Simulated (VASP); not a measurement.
MnS: single point with PBE+U

Crystal: MnS.

```
CELL_PARAMETERS angstrom
-2.60450 -5.20900 -2.60450
-2.60450 0.00000 -2.60450
2.60450 0.00000 -2.60450
ATOMIC_POSITIONS crystal
S 0.00000 0.50000 0.50000
S 0.50000 0.50000 0.00000
Mn 0.00000 0.00000 0.00000
Mn 0.50000 0.00000 0.50000
```

| Item | Value |
| --- | --- |
| Program | VASP 6.6.1 |
| Task | single point |
| Functional | PBE |
| Potentials or basis | VASP PAW PBE potentials, release 64 (S, Mn_pv) |
| Cutoff | 520 eV |
| k mesh | 4 × 7 × 6 |
| Occupations | fermi-dirac, width 0.03 eV |
| Spin | collinear spin |
| Starting moments | [0.0, 0.0, 4.5, 0.0] μB |
| Hubbard terms | Mn d U = 3.9 eV |
| Dipole correction | no |
| Further INCAR settings | ALGO = Normal; EDIFF = 1e-07; NBANDS = 31; ISYM = 0 |

The pressure is -2.1 GPa, the band gap on the k mesh is 0.19 eV and the net moment is 4.00 μB per cell. The site moments are S +0.07, +0.06; Mn +4.58, -0.97 μB. The valence electrons inside the program's atomic spheres are S 3.76, 3.75; Mn 11.28, 11.36.

Stress tensor (GPa, compression positive):
```
-0.97 -0.15  0.05
-0.15 -4.42 -0.15
 0.05 -0.15 -0.96
```

Levels at points of the mesh, in eV from the valence-band top:
Spin up:
```tsv
k point	band 18	band 19	band 20	band 21	band 22	band 23	band 24	band 25
(0.00, 0.00, 0.00)	-1.97	-1.56	-1.56	-1.55	0.89	1.00	1.41	1.65
(0.50, 0.00, 0.00)	-2.20	-2.07	-2.06	-1.42	1.11	1.54	1.93	3.81
(0.00, 0.00, 0.50)	-2.78	-1.71	-0.59	-0.32	1.09	2.49	3.04	4.53
(0.50, 0.00, 0.50)	-1.77	-0.74	-0.02	0.00	2.44	3.14	3.17	3.22
```
Spin down:
| k point | band 15 | band 16 | band 17 | band 18 | band 19 | band 20 |
| --- | --- | --- | --- | --- | --- | --- |
| (0.00, 0.00, 0.00) | -1.45 | -1.44 | -1.44 | 0.19 | 0.79 | 1.11 |
| (0.50, 0.00, 0.00) | -2.38 | -1.89 | -1.45 | 0.91 | 0.94 | 1.10 |
| (0.00, 0.00, 0.50) | -2.80 | -2.11 | -1.57 | 0.50 | 2.62 | 2.83 |
| (0.50, 0.00, 0.50) | -2.74 | -1.80 | -1.63 | 2.47 | 2.74 | 3.22 |

Eigenvalues of the final occupation matrices:
| site | spin | trace | eigenvalues |
| --- | --- | --- | --- |
| site 3 d | 1 | 4.71 | 0.93 0.93 0.93 0.95 0.95 |
| site 3 d | 2 | 0.20 | 0.01 0.02 0.02 0.08 0.08 |
| site 4 d | 1 | 2.03 | 0.02 0.07 0.12 0.90 0.93 |
| site 4 d | 2 | 3.00 | 0.10 0.15 0.90 0.92 0.92 |

It took 13 min on 1 thread of AMD EPYC 9R45 96-Core Processor (Zen 5), with other jobs on the host, peak memory 0.37 GiB.

A k mesh can miss the band edges.
